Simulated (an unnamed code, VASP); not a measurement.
# Sb: VASP beside the unnamed code

```
CELL_PARAMETERS angstrom
-1.95623 1.95623 1.95623
1.95623 -1.95623 1.95623
1.95623 1.95623 -1.95623
ATOMIC_POSITIONS crystal
Sb 0.00000 0.00000 0.00000
```

Alike in both runs: functional BLYP; k mesh 12 × 12 × 12; occupations fermi-dirac, width 0.1 eV; no spin polarisation.

The unnamed code relaxed the structure, and its values are those at the end. VASP's run is a single point on that final structure, the one shown.

|  | VASP | unnamed code |
| --- | --- | --- |
| version | VASP 6.6.1 | unnamed code |
| potentials or method | VASP PAW PBE potentials, release 64 (Sb) | plane waves (420 eV) with PAW, scalar-relativistic |
| plane-wave cutoff (eV) | 500 | 420 |
| valence electrons in the cell | 5 | 15 |

```csv
,VASP,unnamed code,unnamed code less VASP
pressure (GPa),0.1,0.0,-0.13
```

VASP's potentials were made for PBE, not for BLYP. The functional is the same, so the differences come from potentials, cutoffs and numerics. VASP's potentials hold 5 valence electrons a cell and the unnamed code's 15, so a difference there can come from the potentials and not from the codes.

Spin-orbit coupling is off throughout.
